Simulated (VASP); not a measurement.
# Zn2CdTe3 (P3m1) in VASP: further runs

Zn2CdTe3 is run at these levels: r2SCAN, PBEsol; tasks: single point.

All numbers are computed with VASP 6.6.1; they aren't measurements. Logs are shortened: lines on timing, memory, paths and dates and some standing lists are left out, and cuts for length are marked.

## 1. The cell of the first run

It takes space group P3m1 (No. 156, trigonal). Conventional cell: a = 4.289 Å, b = 4.289 Å, c = 10.956 Å, α = 90.00°, β = 90.00°, γ = 120.00°. Within 3.6 Å of Cd (site symmetry 3m) lie 4 Te at 2.74 to 2.78 Å. Te (site symmetry 3m) has 3 Zn at 2.63 Å and 1 Cd at 2.78 Å within 3.5 Å. Te (site symmetry 3m) has 4 Zn at 2.62 to 2.63 Å within 3.5 Å. Within 3.4 Å of Te (site symmetry 3m) lie 1 Zn at 2.61 Å and 3 Cd at 2.74 Å. Zn (site symmetry 3m) has 4 Te at 2.62 to 2.63 Å within 3.5 Å. Within 3.4 Å of Zn (site symmetry 3m) lie 4 Te at 2.61 to 2.63 Å.

## 2. Single point, r2SCAN

POSCAR reads:

```
Zn2CdTe3
1.0
    3.0329650000     -3.0329650000      0.0000000000
    0.0000000000      3.0329650000     -3.0329650000
    6.3251960000      6.3251960000      6.3251960000
Cd Te Zn
1 3 2
Direct
    0.0000000000      0.0000000000      0.0201710000
    0.0000000000      0.0000000000      0.2740750000
    0.3333330000      0.6666670000      0.5938000000
    0.6666670000      0.3333330000      0.9121750000
    0.3333330000      0.6666670000      0.3544170000
    0.6666670000      0.3333330000      0.6736010000
```

INCAR.step1 reads:

```
ALGO = Normal ; EDIFF = 1E-5
ENCUT = 440 ; GGA = PE
GGA_COMPAT = F ; ISMEAR = -1
LASPH = T ; LCHARG = F
LREAL = F ; LWAVE = T
NBANDS = 36 ; NELM = 120
PREC = Accurate ; SIGMA = 0.05
```

INCAR.step2 reads:

```
ALGO = Normal ; EDIFF = 1E-6
ENCUT = 440 ; GGA_COMPAT = F
ISIF = 2 ; ISMEAR = -1
ISTART = 1 ; LASPH = T
LCHARG = T ; LELF = T
LMIXTAU = T ; LREAL = F
LVHAR = T ; LWAVE = F
METAGGA = R2SCAN ; NBANDS = 36
NELM = 120 ; PREC = Accurate
SIGMA = 0.05
```

KPOINTS reads:

```
k-points
0
Gamma
  4 4 2
```

Potentials or basis: VASP PAW PBE potentials, release 64 (Cd, Te, Zn).

Run with:

```
$ cat potpaw_PBE.64/Cd/POTCAR potpaw_PBE.64/Te/POTCAR potpaw_PBE.64/Zn/POTCAR > POTCAR
$ cp INCAR.step1 INCAR
$ mpirun -np 1 vasp_std > vasp.out
$ cp INCAR.step2 INCAR
$ mpirun -np 1 vasp_std > vasp.out
```

OUTCAR:

```text
EDIFF = 1E-6
   ENCUT = 440
   ISIF = 2
   ISMEAR = -1
   ISTART = 1
   LASPH = T
   LREAL = F
   METAGGA = R2SCAN
   NELM = 120
   PREC = Accurate

 ion  position               nearest neighbor table
   1  0.000  0.000  0.020-   4 2.74   4 2.74   4 2.74   2 2.78
   2  0.000  0.000  0.274-   5 2.63   5 2.63   5 2.63   1 2.78
   3  0.333  0.667  0.594-   5 2.62   6 2.63   6 2.63   6 2.63
   4  0.667  0.333  0.912-   6 2.61   1 2.74   1 2.74   1 2.74
   5  0.333  0.667  0.354-   3 2.62   2 2.63   2 2.63   2 2.63
   6  0.667  0.333  0.674-   4 2.61   3 2.63   3 2.63   3 2.63

  LATTYP: Found a hexagonal cell.
 ALAT       =     4.2892602372
 C/A-ratio  =     2.5541842262

  Lattice vectors:

 A1 = (   3.0329650000,  -3.0329650000,   0.0000000000)
 A2 = (   0.0000000000,   3.0329650000,  -3.0329650000)
 A3 = (   6.3251960000,   6.3251960000,   6.3251960000)

Analysis of symmetry for initial positions (statically):
=====================================================================
 Subroutine PRICEL returns:
 Original cell was already a primitive cell.

 Routine SETGRP: Setting up the symmetry group for a
 hexagonal supercell.

 Subroutine GETGRP returns: Found  6 space group operations
 (whereof  6 operations were pure point group operations)
 out of a pool of 24 trial point group operations.

The static configuration has the point symmetry C_3v.

Analysis of symmetry for dynamics (positions and initial velocities):
=====================================================================
 Subroutine PRICEL returns:
 Original cell was already a primitive cell.

 Routine SETGRP: Setting up the symmetry group for a
 hexagonal supercell.

 Subroutine GETGRP returns: Found  6 space group operations
 (whereof  6 operations were pure point group operations)
 out of a pool of 24 trial point group operations.

The dynamic configuration has the point symmetry C_3v.

 Subroutine INISYM returns: Found  6 space group operations
 (whereof  6 operations are pure point group operations),
 and found     1 'primitive' translations

----------------------------------------------------------------------------------------

                                     Primitive cell

  volume of cell :     174.5541

  direct lattice vectors                    reciprocal lattice vectors
     3.032965000 -3.032965000  0.000000000     0.219806911 -0.109903455 -0.109903455
     0.000000000  3.032965000 -3.032965000     0.109903455  0.109903455 -0.219806911
     6.325196000  6.325196000  6.325196000     0.052699289  0.052699289  0.052699289

  length of vectors
     4.289260237  4.289260237 10.955560840     0.269207386  0.269207386  0.091277846

  position of ions in fractional coordinates (direct lattice)
     0.000000000  0.000000000  0.020171000
     0.000000000  0.000000000  0.274075000
     0.333333000  0.666667000  0.593800000
     0.666667000  0.333333000  0.912175000
     0.333333000  0.666667000  0.354417000
     0.666667000  0.333333000  0.673601000

  ion indices of the primitive-cell ions
   primitive index   ion index
                 1           1
                 2           2
                 3           3
                 4           4
                 5           5
                 6           6

----------------------------------------------------------------------------------------

 KPOINTS: k-points

Automatic generation of k-mesh.
 Grid dimensions read from file:
 generate k-points for:    4    4    2

 Generating k-lattice:

  Cartesian coordinates                     Fractional coordinates (reciprocal lattice)
     0.054951728 -0.027475864 -0.027475864     0.250000000  0.000000000  0.000000000
     0.027475864  0.027475864 -0.054951728     0.000000000  0.250000000  0.000000000
     0.026349645  0.026349645  0.026349645     0.000000000  0.000000000  0.500000000

  Length of vectors
     0.067301847  0.067301847  0.045638923

  Shift w.r.t. Gamma in fractional coordinates (k-lattice)
     0.000000000  0.000000000  0.000000000

 Subroutine IBZKPT returns following result:
 ===========================================

 Found      8 irreducible k-points:

 Following reciprocal coordinates:
            Coordinates               Weight
  0.000000  0.000000  0.000000      1.000000
  0.250000  0.000000  0.000000      6.000000
  0.500000  0.000000  0.000000      3.000000
  0.250000  0.250000  0.000000      6.000000
  0.000000  0.000000  0.500000      1.000000
  0.250000  0.000000  0.500000      6.000000
  0.500000  0.000000  0.500000      3.000000
  0.250000  0.250000  0.500000      6.000000
   k-points           NKPTS =      8   k-points in BZ     NKDIM =      8   number of bands    NBANDS=     36
   number of dos      NEDOS =    301   number of ions     NIONS =      6
   total plane-waves  NPLWV =  72000
   dimension x,y,z NGX =    30 NGY =   30 NGZ =   80
   dimension x,y,z NGXF=    60 NGYF=   60 NGZF=  160
   ions per type =               1   3   2
   NGX,Y,Z   is equivalent  to a cutoff of  11.63, 11.63, 12.14 a.u.
   NGXF,Y,Z  is equivalent  to a cutoff of  23.26, 23.26, 24.28 a.u.
 SYSTEM =  unknown system
   PREC   = accura    normal or accurate (medium, high low for compatibility)
   ISTART =      1    job   : 0-new  1-cont  2-samecut
   ICHARG =      0    charge: 1-file 2-atom 10-const
   ISPIN  =      1    spin polarized calculation?
   LNONCOLLINEAR =      F non collinear calculations
   LSORBIT =      F    spin-orbit coupling
   LASPH  =      T    aspherical Exc in radial PAW
   ENCUT  =  440.0 eV  32.34 Ry    5.69 a.u.   7.34  7.34 18.74*2*pi/ulx,y,z
   NELM   =    120;   NELMIN=  2; NELMDL=  0     # of ELM steps
   EDIFF  = 0.1E-05   stopping-criterion for ELM
   LREAL  =      F    real-space projection
   EDIFFG = 0.1E-04   stopping-criterion for IOM
   NSW    =      0    number of steps for IOM
   IBRION =     -1    ionic relax: 0-MD 1-quasi-New 2-CG
   NFREE  =      0    steps in history (QN), initial steepest desc. (CG)
   ISIF   =      2    stress and relaxation
   ISYM   =      2    0-nonsym 1-usesym 2-fastsym
   POTIM  = 0.5000    time-step for ionic-motion
   TEBEG  =    0.0;   TEEND  =   0.0 temperature during run
   PSTRESS=    0.0 pullay stress
   NELECT =      54.0000    total number of electrons
   NUPDOWN=      -1.0000    fix difference up-down
   EMIN   =  10.00;   EMAX   =-10.00  energy-range for DOS
   EFERMI =   0.00;   METHOD = LEGACY
   ISMEAR =    -1;   SIGMA  =   0.05  broadening in eV -4-tet -1-fermi 0-gaus
   EFERMI_NEDOS =   21; number of points for ismear=-14 and -15
   IALGO  =     38    algorithm
   IMIX   =      4    mixing-type and parameters
     AMIX     =   0.40;   BMIX     =  1.00
     AMIX_MAG =   1.60;   BMIX_MAG =  1.00
  volume/ion in A,a.u.               =      29.09       196.32
  Fermi-wavevector in a.u.,A,eV,Ry     =   1.107208  2.092321 16.679527  1.225911
  Thomas-Fermi vector in A             =   2.243720
   LORBIT       =      0    0 simple, 1 ext, 2 COOP (PROOUT), +10 PAW based schemes
   METAGGA = R2SCAN    functional components
   LHFCALC =     F    Hartree Fock is set to
   AEXX    =    0.0000 exact exchange contribution
   IVDW    =     0    specifies the selected vdW correction
   LEPSILON=     F    determine dielectric tensor
   LRPA    =     F    only Hartree local field effects (RPA)
 non-spin polarized calculation
  energy-cutoff  :      440.00
  volume of cell :      174.55
 maximum number of plane-waves:      3703
 NGX is ok and might be reduce to    30
   NGX = 15   NGY = 15   NGZ = 37

 number of electron      54.0000038 magnetization

 Free energy of the ion-electron system (eV)
  ---------------------------------------------------
  ext. energy  EPLUGINS =         0.00000000
  ---------------------------------------------------
  free energy    TOTEN  =      -117.20796334 eV

  energy without entropy =     -117.20796325  energy(sigma->0) =     -117.20796329

 E-fermi :   3.9948     XC(G=0):  -9.5458

 val. band max:        3.2623732976   @ k =   0.0000   0.0000   0.0000
 cond. band min:       4.6870004242   @ k =   0.0000   0.0000   0.0000
 fundamental gap:      1.4246271266
 Fermi energy:         3.9947715634

 k-point     1 :       0.0000    0.0000    0.0000
  band No.  band energies     occupation
      1      -9.1958      2.00000
      2      -8.6904      2.00000
      3      -8.4382      2.00000
      4      -5.6328      2.00000
      5      -5.6328      2.00000
      6      -5.5144      2.00000
[... 28 lines left out ...]
     35       8.4616      0.00000
     36       9.1379      0.00000

 k-point     2 :       0.2500    0.0000    0.0000
  band No.  band energies     occupation
      1      -8.8359      2.00000
      2      -8.4343      2.00000
      3      -8.2509      2.00000
      4      -5.5876      2.00000
      5      -5.5222      2.00000
      6      -5.4387      2.00000
[... 28 lines left out ...]
     35       9.1193      0.00000
     36       9.4444      0.00000

 k-point     3 :       0.5000    0.0000    0.0000
  band No.  band energies     occupation
      1      -8.3120      2.00000
      2      -8.2424      2.00000
      3      -8.0616      2.00000
      4      -5.5587      2.00000
      5      -5.4892      2.00000
      6      -5.3772      2.00000
[... 28 lines left out ...]
     35       9.3814      0.00000
     36       9.8588      0.00000

 k-point     4 :       0.2500    0.2500    0.0000
  band No.  band energies     occupation
      1      -8.3591      2.00000
      2      -8.1798      2.00000
      3      -8.0905      2.00000
      4      -5.5828      2.00000
      5      -5.4253      2.00000
      6      -5.4121      2.00000
[... 28 lines left out ...]
     35       9.4333      0.00000
     36       9.7568      0.00000

 k-point     5 :       0.0000    0.0000    0.5000
  band No.  band energies     occupation
      1      -9.1285      2.00000
      2      -8.8597      2.00000
      3      -8.3332      2.00000
      4      -5.6327      2.00000
      5      -5.6327      2.00000
      6      -5.4990      2.00000
[... 28 lines left out ...]
     35       8.3589      0.00000
     36       8.5811      0.00000

 k-point     6 :       0.2500    0.0000    0.5000
  band No.  band energies     occupation
      1      -8.7795      2.00000
      2      -8.5686      2.00000
      3      -8.1729      2.00000
      4      -5.5876      2.00000
      5      -5.5226      2.00000
      6      -5.4341      2.00000
[... 28 lines left out ...]
     35       9.5456      0.00000
     36       9.9757      0.00000

 k-point     7 :       0.5000    0.0000    0.5000
  band No.  band energies     occupation
      1      -8.3411      2.00000
      2      -8.1794      2.00000
      3      -8.0959      2.00000
      4      -5.5587      2.00000
      5      -5.4901      2.00000
      6      -5.3770      2.00000
[... 28 lines left out ...]
     35      10.4212      0.00000
     36      10.7109      0.00000

 k-point     8 :       0.2500    0.2500    0.5000
  band No.  band energies     occupation
      1      -8.3265      2.00000
      2      -8.2442      2.00000
      3      -8.0589      2.00000
      4      -5.5821      2.00000
      5      -5.4251      2.00000
      6      -5.4126      2.00000
[... 28 lines left out ...]
     35       9.2017      0.00000
     36       9.5454      0.00000

------------------------ aborting loop because EDIFF is reached ----------------------------------------

  FORCE on cell =-STRESS in cart. coord.  units (eV):
  Direction    XX          YY          ZZ          XY          YZ          ZX
  --------------------------------------------------------------------------------------
  -------------------------------------------------------------------------------------
  Total        3.1601243      3.1601243      3.1601243     -0.9193579     -0.9193579     -0.9193579
  in kB       29.0057907     29.0057907     29.0057907     -8.4384977     -8.4384977     -8.4384977
  external PRESSURE =      29.0057907 kB  Pullay stress =       0.0000000 kB

 VOLUME and BASIS-vectors are now :
 -----------------------------------------------------------------------------
  energy-cutoff  :      440.00
  volume of cell :      174.55
      direct lattice vectors                 reciprocal lattice vectors
     3.032965000 -3.032965000  0.000000000     0.219806911 -0.109903455 -0.109903455
     0.000000000  3.032965000 -3.032965000     0.109903455  0.109903455 -0.219806911
     6.325196000  6.325196000  6.325196000     0.052699289  0.052699289  0.052699289

 POSITION                                       TOTAL-FORCE (eV/Angst)
 -----------------------------------------------------------------------------------
      0.12759      0.12759      0.12759         0.032025      0.032025      0.032025
      1.73358      1.73358      1.73358         0.014723      0.014723      0.014723
      4.76689      4.76689      1.73392        -0.010248     -0.010248     -0.010248
      7.79166      4.75870      4.75870        -0.055876     -0.055876     -0.055876
      3.25274      3.25275      0.21978         0.010366      0.010366      0.010366
      6.28264      3.24967      3.24967         0.009010      0.009010      0.009010
 -----------------------------------------------------------------------------------
    total drift:                               -0.001702     -0.001600     -0.001707

  FREE ENERGIE OF THE ION-ELECTRON SYSTEM (eV)
  ---------------------------------------------------
  free  energy   TOTEN  =      -117.2079633386 eV

  energy  without entropy=     -117.2079632454  energy(sigma->0) =     -117.20796329
```

Wall time 3.4 min (1 thread of Intel Xeon (Emerald Rapids), shared host); peak memory 0.3 GiB.

Results:

```
Free energy            : -117.2080 eV
Pressure               : 2.9 GPa
Largest force          : 0.097 eV/Å
Band gap on the k mesh : 1.42 eV
```

Forces in eV/Å, atoms in the order of the input:
```
Cd   0.032  0.032  0.032
Te   0.015  0.015  0.015
Te  -0.010 -0.010 -0.010
Te  -0.056 -0.056 -0.056
Zn   0.010  0.010  0.010
Zn   0.009  0.009  0.009
```

Levels at points of the mesh, in eV from the valence-band top:
| k point | band 25 | band 26 | band 27 | band 28 | band 29 | band 30 |
| --- | --- | --- | --- | --- | --- | --- |
| (0.00, 0.00, 0.00) | -0.45 | 0.00 | 0.00 | 1.42 | 2.13 | 2.87 |
| (0.50, 0.00, 0.00) | -2.26 | -1.65 | -1.18 | 2.21 | 2.48 | 2.85 |
| (0.00, 0.00, 0.50) | -0.57 | -0.11 | -0.11 | 2.09 | 2.35 | 3.05 |
| (0.50, 0.00, 0.50) | -1.94 | -1.31 | -0.98 | 1.88 | 2.56 | 3.15 |

Caveat: the k points lie up to 0.42 Å⁻¹ apart; the PAW data sets were made with another functional, which shifts forces and pressure a little; spin-orbit coupling is left out, which moves the levels of the heavy elements.

## 3. Single point, PBEsol

INCAR reads:

```
SYSTEM = Zn2CdTe3
ALGO = Normal
EDIFF = 1E-6
ENCUT = 400
GGA = PS
GGA_COMPAT = .False.
ISIF = 2
ISMEAR = -1
LASPH = .True.
LCHARG = .False.
LREAL = .False.
LWAVE = .False.
NBANDS = 36
NELM = 120
PREC = Accurate
SIGMA = 0.05
```

KPOINTS reads:

```
k-points
0
Gamma
  6 6 3
  0 0 0
```

POSCAR reads:

```
Zn2CdTe3
1.0
    3.0329650000     -3.0329650000      0.0000000000
    0.0000000000      3.0329650000     -3.0329650000
    6.3128820000      6.3128820000      6.3128820000
Cd Te Zn
1 3 2
Direct
    0.0000000000      0.0000000000      0.0000000000
    0.0000000000      0.0000000000      0.2695590000
    0.3333330000      0.6666670000      0.5996330000
    0.6666670000      0.3333330000      0.9199270000
    0.3333330000      0.6666670000      0.3594130000
    0.6666670000      0.3333330000      0.6797060000
```

Potentials or basis: VASP PAW PBE potentials, release 64 (Cd, Te, Zn).

Run with:

```
$ cat potpaw_PBE.64/Cd/POTCAR potpaw_PBE.64/Te/POTCAR potpaw_PBE.64/Zn/POTCAR > POTCAR
$ mpirun -np 1 vasp_std > vasp.out
```

It took 84 s on 1 thread of Intel Xeon 8481C, shared host; peak memory 0.26 GiB.

It converged, with:

```
Free energy            : -16.9395 eV
Pressure               : 2.2 GPa
Largest force          : 1.356 eV/Å
Band gap on the k mesh : 0.99 eV
```

Forces in eV/Å, atoms in the order of the input:
```
Cd   0.783  0.783  0.783
Te   0.015  0.015  0.015
Te   0.003  0.003  0.003
Te  -0.531 -0.531 -0.531
Zn  -0.218 -0.218 -0.218
Zn  -0.051 -0.051 -0.051
```

Stress tensor (GPa, compression positive):
```
 2.21 -1.47 -1.47
-1.47  2.21 -1.47
-1.47 -1.47  2.21
```

Levels at points of the mesh, in eV from the valence-band top:
| k point | band 23 | band 24 | band 25 | band 26 | band 27 | band 28 | band 29 | band 30 | band 31 | band 32 |
| --- | --- | --- | --- | --- | --- | --- | --- | --- | --- | --- |
| (0.00, 0.00, 0.00) | -0.55 | -0.55 | -0.25 | 0.00 | 0.00 | 0.99 | 1.80 | 2.21 | 4.00 | 4.39 |
| (0.50, 0.00, 0.00) | -2.29 | -2.20 | -1.95 | -1.53 | -1.22 | 2.03 | 2.24 | 2.64 | 2.74 | 4.20 |

Caveat: the PAW data sets were made with another functional, which shifts forces and pressure a little; spin-orbit coupling is left out, which moves the levels of the heavy elements.
